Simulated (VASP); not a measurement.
# Si20H8Cl3 in VASP: single point with PBE

Aim: the single point of Si20H8Cl3 with PBE.

All numbers are computed with VASP 6.6.1; they aren't measurements. Logs are shortened: lines on timing, memory, paths and dates and some standing lists are left out, and cuts for length are marked.

### 1 The cell of the first run

The cell holds a slab with vacuum, 31 atoms: a = 7.679 Å, b = 7.679 Å, c = 19.220 Å, α = 90.00°, β = 90.00°, γ = 90.00°.

### 2 Single point, PBE

File INCAR:

```
PREC     = Accurate       # precision mode
ENCUT    = 400            # plane-wave cutoff, eV
EDIFF    = 1E-6           # SCF threshold, eV
ISMEAR   = -1             # smearing method
SIGMA    = 0.02           # smearing width, eV
LREAL    = Auto         
LASPH    = True           # aspherical terms in the spheres
NELM     = 120            # most SCF steps
ALGO     = Normal         # electronic algorithm
ISIF     = 2              # what is computed and relaxed
LWAVE    = False          # write WAVECAR
LCHARG   = False          # write CHGCAR
GGA      = PE             # functional
NBANDS   = 76             # bands
GGA_COMPAT= False        
NELMDL   = -8
```

File KPOINTS:

```
regular mesh
0
Gamma
  1 1 1
```

File POSCAR:

```
Si20H8Cl3
1.0
    7.6791800000      0.0000000000      0.0000000000
    0.0000000000      7.6791800000      0.0000000000
    0.0000000000      0.0000000000     19.2197350000
H Si Cl
8 20 3
Direct
    0.4093920000      0.0000000000      0.0520299000
    0.0906080000      0.0000000000      0.0520299000
    0.9093920000      0.0000000000      0.0520299000
    0.5906080000      0.0000000000      0.0520299000
    0.4093920000      0.5000000000      0.0520299000
    0.0906080000      0.5000000000      0.0520299000
    0.9093920000      0.5000000000      0.0520299000
    0.5906080000      0.5000000000      0.0520299000
    0.2500000000      0.0000000000      0.0970617000
    0.7500000000      0.0000000000      0.0970617000
    0.2500000000      0.5000000000      0.0970617000
    0.7500000000      0.5000000000      0.0970617000
    0.2500000000      0.2494797707      0.1646724468
    0.7500000000      0.2501502620      0.1629617443
    0.2500000000      0.7513264439      0.1689455127
    0.7500000000      0.7490688857      0.1672336610
   -0.0013325636      0.2514089869      0.2291675623
    0.5013325636      0.2514089869      0.2291675623
   -0.0026111054      0.7496116722      0.2385300080
    0.5026111054      0.7496116722      0.2385300080
   -0.0114321311      0.0056153384      0.3037030579
    0.5114321311      0.0056153384      0.3037030579
   -0.0038236597      0.4932458137      0.3034902619
    0.5038236597      0.4932458137      0.3034902619
    0.2500000000      0.1148771081      0.3289400136
    0.7500000000      0.1001668343      0.3686932464
    0.2500000000      0.4102790750      0.3590747935
    0.7500000000      0.4163405994      0.3661094369
    0.7500000000      0.0114891221      0.4706614002
    0.2500000000      0.4352545301      0.4672373887
    0.7500000000      0.5159083984      0.4665431557
```

Potentials or basis: VASP PAW PBE potentials, release 64 (H, Si, Cl).

The run is started by

```bash
$ cat potpaw_PBE.64/H/POTCAR potpaw_PBE.64/Si/POTCAR potpaw_PBE.64/Cl/POTCAR > POTCAR
$ mpirun -np 1 vasp_gam > vasp.out
```

OUTCAR:

```text
PREC = Accurate
   ENCUT = 400
   EDIFF = 1E-6
   ISMEAR = -1
   LREAL = Auto
   LASPH = True
   NELM = 120
   ISIF = 2
   GGA = PE
   NELMDL = -8

 ion  position               nearest neighbor table
   1  0.409  0.000  0.052-   9 1.50
   2  0.091  0.000  0.052-   9 1.50
   3  0.909  0.000  0.052-  10 1.50
   4  0.591  0.000  0.052-  10 1.50
   5  0.409  0.500  0.052-  11 1.50
   6  0.091  0.500  0.052-  11 1.50
   7  0.909  0.500  0.052-  12 1.50
   8  0.591  0.500  0.052-  12 1.50
   9  0.250  0.000  0.097-   1 1.50   2 1.50  13 2.31  15 2.36
  10  0.750  0.000  0.097-   3 1.50   4 1.50  14 2.30  16 2.35
  11  0.250  0.500  0.097-   5 1.50   6 1.50  13 2.32  15 2.37
  12  0.750  0.500  0.097-   7 1.50   8 1.50  14 2.30  16 2.34
  13  0.250  0.249  0.165-  17 2.29  18 2.29   9 2.31  11 2.32
  14  0.750  0.250  0.163-  17 2.29  18 2.29  12 2.30  10 2.30
  15  0.250  0.751  0.169-  19 2.36  20 2.36   9 2.36  11 2.37
  16  0.750  0.749  0.167-  12 2.34  19 2.34  20 2.34  10 2.35
  17  0.999  0.251  0.229-  13 2.29  14 2.29  23 2.34  21 2.37  25 2.92
  18  0.501  0.251  0.229-  13 2.29  14 2.29  24 2.34  22 2.37  25 2.92
  19  0.997  0.750  0.239-  23 2.33  21 2.33  16 2.34  15 2.36
  20  0.503  0.750  0.239-  24 2.33  22 2.33  16 2.34  15 2.36
  21  0.989  0.006  0.304-  25 2.23  19 2.33  26 2.33  17 2.37
  22  0.511  0.006  0.304-  25 2.23  20 2.33  26 2.33  18 2.37
  23  0.996  0.493  0.303-  27 2.31  28 2.32  19 2.33  17 2.34
  24  0.504  0.493  0.303-  27 2.31  28 2.32  20 2.33  18 2.34
  25  0.250  0.115  0.329-  21 2.23  22 2.23  27 2.34  18 2.92  17 2.92
  26  0.750  0.100  0.369-  29 2.07  22 2.33  21 2.33  28 2.43
  27  0.250  0.410  0.359-  30 2.09  24 2.31  23 2.31  25 2.34
  28  0.750  0.416  0.366-  31 2.08  24 2.32  23 2.32  26 2.43
  29  0.750  0.011  0.471-  26 2.07
  30  0.250  0.435  0.467-  27 2.09
  31  0.750  0.516  0.467-  28 2.08

  LATTYP: Found a simple tetragonal cell.
 ALAT       =     7.6791800000
 C/A-ratio  =     2.5028368914

  Lattice vectors:

 A1 = (   7.6791800000,   0.0000000000,   0.0000000000)
 A2 = (   0.0000000000,   7.6791800000,   0.0000000000)
 A3 = (   0.0000000000,   0.0000000000,  19.2197350000)

Analysis of symmetry for initial positions (statically):
=====================================================================
 Subroutine PRICEL returns:
 Original cell was already a primitive cell.

 Routine SETGRP: Setting up the symmetry group for a
 simple tetragonal supercell.

 Subroutine GETGRP returns: Found  2 space group operations
 (whereof  1 operations were pure point group operations)
 out of a pool of 16 trial point group operations.

The static configuration has the point symmetry C_1 .
 The point group associated with its full space group is C_1h.

Analysis of symmetry for dynamics (positions and initial velocities):
=====================================================================
 Subroutine PRICEL returns:
 Original cell was already a primitive cell.

 Routine SETGRP: Setting up the symmetry group for a
 simple tetragonal supercell.

 Subroutine GETGRP returns: Found  2 space group operations
 (whereof  1 operations were pure point group operations)
 out of a pool of 16 trial point group operations.

The dynamic configuration has the point symmetry C_1 .
 The point group associated with its full space group is C_1h.

 Subroutine INISYM returns: Found  2 space group operations
 (whereof  1 operations are pure point group operations),
 and found     1 'primitive' translations

----------------------------------------------------------------------------------------

                                     Primitive cell

  volume of cell :    1133.3840

  direct lattice vectors                    reciprocal lattice vectors
     7.679180000  0.000000000  0.000000000     0.130222237  0.000000000  0.000000000
     0.000000000  7.679180000  0.000000000     0.000000000  0.130222237  0.000000000
     0.000000000  0.000000000 19.219735000     0.000000000  0.000000000  0.052029854

  length of vectors
     7.679180000  7.679180000 19.219735000     0.130222237  0.130222237  0.052029854

  position of ions in fractional coordinates (direct lattice)
     0.409392000  0.000000000  0.052029900
     0.090608000  0.000000000  0.052029900
     0.909392000  0.000000000  0.052029900
     0.590608000  0.000000000  0.052029900
     0.409392000  0.500000000  0.052029900
     0.090608000  0.500000000  0.052029900
[... 23 lines left out ...]
     0.250000000  0.435254530  0.467237389
     0.750000000  0.515908398  0.466543156

  ion indices of the primitive-cell ions
   primitive index   ion index
                 1           1
                 2           2
                 3           3
                 4           4
                 5           5
                 6           6
[... 23 lines left out ...]
                30          30
                31          31

----------------------------------------------------------------------------------------

 KPOINTS: regular mesh

Automatic generation of k-mesh.
 Grid dimensions read from file:
 generate k-points for:    1    1    1

 Generating k-lattice:

  Cartesian coordinates                     Fractional coordinates (reciprocal lattice)
     0.130222237  0.000000000  0.000000000     1.000000000  0.000000000  0.000000000
     0.000000000  0.130222237  0.000000000     0.000000000  1.000000000  0.000000000
     0.000000000  0.000000000  0.052029854     0.000000000  0.000000000  1.000000000

  Length of vectors
     0.130222237  0.130222237  0.052029854

  Shift w.r.t. Gamma in fractional coordinates (k-lattice)
     0.000000000  0.000000000  0.000000000

 Subroutine IBZKPT returns following result:
 ===========================================

 Found      1 irreducible k-points:

 Following reciprocal coordinates:
            Coordinates               Weight
  0.000000  0.000000  0.000000      1.000000
   k-points           NKPTS =      1   k-points in BZ     NKDIM =      1   number of bands    NBANDS=     76
   number of dos      NEDOS =    301   number of ions     NIONS =     31
   total plane-waves  NPLWV = 315000
   dimension x,y,z NGX =    50 NGY =   50 NGZ =  126
   dimension x,y,z NGXF=   100 NGYF=  100 NGZF=  252
   ions per type =               8  20   3
   NGX,Y,Z   is equivalent  to a cutoff of  10.82, 10.82, 10.90 a.u.
   NGXF,Y,Z  is equivalent  to a cutoff of  21.65, 21.65, 21.80 a.u.
 SYSTEM =  unknown system
   PREC   = accura    normal or accurate (medium, high low for compatibility)
   ISTART =      0    job   : 0-new  1-cont  2-samecut
   ICHARG =      2    charge: 1-file 2-atom 10-const
   ISPIN  =      1    spin polarized calculation?
   LNONCOLLINEAR =      F non collinear calculations
   LSORBIT =      F    spin-orbit coupling
   LASPH  =      T    aspherical Exc in radial PAW
   ENCUT  =  400.0 eV  29.40 Ry    5.42 a.u.  12.52 12.52 31.34*2*pi/ulx,y,z
   NELM   =    120;   NELMIN=  2; NELMDL= -8     # of ELM steps
   EDIFF  = 0.1E-05   stopping-criterion for ELM
   LREAL  =      T    real-space projection
   EDIFFG = 0.1E-04   stopping-criterion for IOM
   NSW    =      0    number of steps for IOM
   IBRION =     -1    ionic relax: 0-MD 1-quasi-New 2-CG
   NFREE  =      0    steps in history (QN), initial steepest desc. (CG)
   ISIF   =      2    stress and relaxation
   ISYM   =      2    0-nonsym 1-usesym 2-fastsym
   POTIM  = 0.5000    time-step for ionic-motion
   TEBEG  =    0.0;   TEEND  =   0.0 temperature during run
   PSTRESS=    0.0 pullay stress
   NELECT =     109.0000    total number of electrons
   NUPDOWN=      -1.0000    fix difference up-down
   EMIN   =  10.00;   EMAX   =-10.00  energy-range for DOS
   EFERMI =   0.00;   METHOD = LEGACY
   ISMEAR =    -1;   SIGMA  =   0.02  broadening in eV -4-tet -1-fermi 0-gaus
   EFERMI_NEDOS =   21; number of points for ismear=-14 and -15
   IALGO  =     38    algorithm
   IMIX   =      4    mixing-type and parameters
     AMIX     =   0.40;   BMIX     =  1.00
     AMIX_MAG =   1.60;   BMIX_MAG =  1.00
  volume/ion in A,a.u.               =      36.56       246.72
  Fermi-wavevector in a.u.,A,eV,Ry     =   0.750052  1.417393  7.654336  0.562578
  Thomas-Fermi vector in A             =   1.846714
   LORBIT       =      0    0 simple, 1 ext, 2 COOP (PROOUT), +10 PAW based schemes
   GGA     = PE    functional components
   LHFCALC =     F    Hartree Fock is set to
   AEXX    =    0.0000 exact exchange contribution
   IVDW    =     0    specifies the selected vdW correction
   LEPSILON=     F    determine dielectric tensor
   LRPA    =     F    only Hartree local field effects (RPA)
 non-spin polarized calculation
  energy-cutoff  :      400.00
  volume of cell :     1133.38
 maximum number of plane-waves:     10260
 NGX is ok and might be reduce to    50
   NGX = 25   NGY = 25   NGZ = 63

 number of electron     108.9999979 magnetization

 Free energy of the ion-electron system (eV)
  ---------------------------------------------------
  ext. energy  EPLUGINS =         0.00000000
  ---------------------------------------------------
  free energy    TOTEN  =      -134.14463676 eV

  energy without entropy =     -134.11691087  energy(sigma->0) =     -134.13077381

 E-fermi :  -0.4572     XC(G=0):  -4.7535

 val. band max:       -1.1896201083   @ k =   0.0000   0.0000   0.0000
 cond. band min:      -0.4572470364   @ k =   0.0000   0.0000   0.0000
 fundamental gap:      0.7323730720
 Fermi energy:        -0.4572470364

 k-point     1 :       0.0000    0.0000    0.0000
  band No.  band energies     occupation
      1     -16.4933      2.00000
      2     -16.3739      2.00000
      3     -16.2663      2.00000
      4     -12.4100      2.00000
      5     -11.1150      2.00000
      6     -10.5462      2.00000
[... 58 lines left out ...]
     65       1.8972      0.00000
     66       2.1688      0.00000
 [bands above 66 left out]

------------------------ aborting loop because EDIFF is reached ----------------------------------------

  FORCE on cell =-STRESS in cart. coord.  units (eV):
  Direction    XX          YY          ZZ          XY          YZ          ZX
  --------------------------------------------------------------------------------------
  -------------------------------------------------------------------------------------
  Total       44.3598355     14.5677676     -1.6409461      0.0000000     -0.0245763      0.0000000
  in kB       62.7080678     20.5933260     -2.3196785      0.0000000     -0.0347416      0.0000000
  external PRESSURE =      26.9939051 kB  Pullay stress =       0.0000000 kB

 VOLUME and BASIS-vectors are now :
 -----------------------------------------------------------------------------
  energy-cutoff  :      400.00
  volume of cell :     1133.38
      direct lattice vectors                 reciprocal lattice vectors
     7.679180000  0.000000000  0.000000000     0.130222237  0.000000000  0.000000000
     0.000000000  7.679180000  0.000000000     0.000000000  0.130222237  0.000000000
     0.000000000  0.000000000 19.219735000     0.000000000  0.000000000  0.052029854

 POSITION                                       TOTAL-FORCE (eV/Angst)
 -----------------------------------------------------------------------------------
      3.14379      0.00000      1.00000        -0.902443     -0.050704      0.104142
      0.69580      0.00000      1.00000         0.902443     -0.050704      0.104142
      6.98338      0.00000      1.00000        -0.912425     -0.066131      0.089549
      4.53539      0.00000      1.00000         0.912425     -0.066131      0.089549
      3.14379      3.83959      1.00000        -0.882186      0.067883      0.111402
      0.69580      3.83959      1.00000         0.882186      0.067883      0.111402
[... 23 lines left out ...]
      1.91979      3.34240      8.98018         0.000000     -0.007059     -0.093622
      5.75938      3.96175      8.96684         0.000000     -0.014601     -0.042648
 -----------------------------------------------------------------------------------
    total drift:                                0.000000      0.003095      0.000865

  FREE ENERGIE OF THE ION-ELECTRON SYSTEM (eV)
  ---------------------------------------------------
  free  energy   TOTEN  =      -134.1446367580 eV

  energy  without entropy=     -134.1169108708  energy(sigma->0) =     -134.13077381
```

It took 4.5 min on 1 thread of Intel Xeon (Emerald Rapids), shared host; peak memory 0.62 GiB.

Results:

- Free energy: -134.1446 eV
- Largest force: 0.919 eV/Å
- Band gap on the k mesh: zero (an odd number of electrons rules out a gap without spin polarisation)

Forces in eV/Å, atoms in the order of the input:
```
H   -0.902 -0.051  0.104
H    0.902 -0.051  0.104
H   -0.912 -0.066  0.090
H    0.912 -0.066  0.090
H   -0.882  0.068  0.111
H    0.882  0.068  0.111
H   -0.916  0.050  0.064
H    0.916  0.050  0.064
Si   0.000 -0.155 -0.085
Si   0.000 -0.168 -0.310
Si   0.000  0.174  0.029
Si   0.000  0.147 -0.352
Si   0.000 -0.007  0.000
Si   0.000 -0.005  0.002
Si   0.000  0.007 -0.002
Si   0.000  0.003 -0.002
Si  -0.004  0.009 -0.001
Si   0.004  0.009 -0.001
Si   0.001 -0.007  0.000
Si  -0.001 -0.007  0.000
Si   0.009  0.007  0.000
Si  -0.009  0.007  0.000
Si  -0.003 -0.004  0.001
Si   0.003 -0.004  0.001
Si   0.000 -0.004 -0.007
Si   0.000 -0.011  0.020
Si   0.000  0.006  0.096
Si   0.000  0.011  0.041
Cl   0.000  0.013 -0.030
Cl   0.000 -0.007 -0.094
Cl   0.000 -0.015 -0.043
```

Levels at points of the mesh, in eV from the Fermi level:
```
           k point  band 50  band 51  band 52  band 53  band 54  band 55  band 56  band 57  band 58  band 59
(0.00, 0.00, 0.00)    -1.28    -1.21    -1.08    -1.08    -0.73     0.00     0.83     1.15     1.18     1.62
```

Caveat: the k points lie up to 0.82 Å⁻¹ apart, too coarse for converged energies and pressures of a metal; there is no dipole correction, which matters where the two faces differ; an odd number of electrons without spin polarisation forces a metal; a magnetic or distorted state may lie lower.

The gap in the log of VASP goes by the Fermi energy; the results here count the filled bands.